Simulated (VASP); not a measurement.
A run of VASP 6.6.1:

INCAR

```
ALGO     = Normal         # electronic algorithm
EDIFF    = 1E-6           # SCF threshold, eV
ENCUT    = 520            # plane-wave cutoff, eV
GGA      = PE             # functional
GGA_COMPAT= F            
ISIF     = 2              # what is computed and relaxed
ISMEAR   = -1             # smearing method
ISPIN    = 2              # spin polarisation
LASPH    = T              # aspherical terms in the spheres
LCHARG   = T              # write CHGCAR
LELF     = T              # ELF
LORBIT   = 11             # projections on sites
LREAL    = Auto         
LVHAR    = T            
LWAVE    = F              # write WAVECAR
MAGMOM   = 0 0 0 0 0 0 0 0 0 0 0 0 0 0 0 0 0 0.02 0.2 0 0.02 0 0 0 0.02 0 0.16 0 0 0 0 0 0 0 0.02 0 0 0.15 0 0 0 0 0 0 0.17 0 0 # initial moments
NBANDS   = 159            # bands
NELECT   = 255.0        
NELM     = 200            # most SCF steps
NUPDOWN  = 1.0            # fixed moment
PREC     = Accurate       # precision mode
SIGMA    = 0.01           # smearing width, eV
```

KPOINTS

```
k-points
0
Gamma
  1 1 1
```

POSCAR

```
Si15O32
1.0
   -5.0813926894      5.0813926894      7.0944098913
    5.0813926894     -5.0813926894      7.0944098913
    5.0813926894      5.0813926894     -7.0944098913
Si O
15 32
Direct
    0.1011718800      0.1201370463      0.7366366162
    0.0969880126      0.6502785481      0.2204243206
    0.6301223362      0.0677091137      0.2108243413
    0.4780453451      0.2503796046      0.0146806008
    0.4554915984      0.7616726979      0.5310107853
    1.0133931333      0.2483604870      0.4903818930
    1.0090921670      0.7983465491     -0.0072118645
   -0.0045502345      0.2719912203      0.0059916326
   -0.0198456540      0.7419028539      0.4826036631
    0.5656843370      0.2444458705      0.5086618573
    0.5105184271      0.6912730825     -0.0146445547
    0.1928286651      0.1663415175      0.2835373882
    0.1284216392      0.6190848870      0.7371938954
    0.6157112930      0.1425913951      0.7804941900
    0.5983141841      0.6331525638      0.2894391436
   -0.0047519482      0.1549011430      0.8218597912
    0.0183600365      0.6500402211      0.3287281959
    0.5497440832      0.0895195172      0.3211170987
    0.6016852263      0.5758559210      0.9236048240
    0.0158204321      0.4313556218      0.5560179530
    0.1639071918      0.9755525187      0.1566348579
    0.5042711913      0.4370314505      0.1549857434
    0.5551219414      0.9559888496      0.7038812546
    0.2850169325      0.1497775971      0.8921709817
    0.2878569850      0.7575239648      0.3624255795
    0.8280940079      0.1270607375      0.3432468924
    0.8549257760      0.8295985551      0.8775930877
    0.3846449184      0.2650489152      0.4235763000
    0.3124073966      0.6238447764      0.8334273926
    0.8109327539      0.2282891946      0.9456525898
    0.7914962875      0.6597769892      0.3868084751
    0.1074128946      0.2401954321      0.1618416634
    0.0940270323      0.7318324657      0.6577329159
    0.5690877727      0.1594887414      0.6147521278
    0.5364067944      0.7134707652      0.1744562705
    0.0697907667      0.4582759274      0.0829284056
    0.0189794930      0.9327397485      0.5580195637
    0.7182615154      0.3926897672      0.6185499459
    0.5668645662      0.8789220728      0.0471955908
    0.1131490948      0.1930770391      0.3985144623
    0.0820471647      0.6768060989      0.8833225999
    0.5258341178      0.2368106537      0.8785120613
    0.5667198149      0.7127564106      0.4483121416
    0.5825083861      0.1751546263      0.1245696710
    0.4031591385      0.6538302406      0.5792968213
    1.1017188752      0.2370742599      0.6697324194
    1.0036672497      0.7263075795      0.1074808105
```

Potentials or basis: VASP PAW PBE potentials, release 64 (Si, O).

The run is started by

```sh
$ cat potpaw_PBE.64/Si/POTCAR potpaw_PBE.64/O/POTCAR > POTCAR
$ mpirun -np 1 vasp_gam > vasp.out
```

Hardware: 1 thread of Oxide Virtual Turin-like Processor, on a shared host.

Q: How long does it take, and how much memory?

A: Run time: 21 min on 1 thread of Oxide Virtual Turin-like Processor, with other jobs on the host, peak memory 1.3 GiB. Counts: scf iterations 31, k points 1.
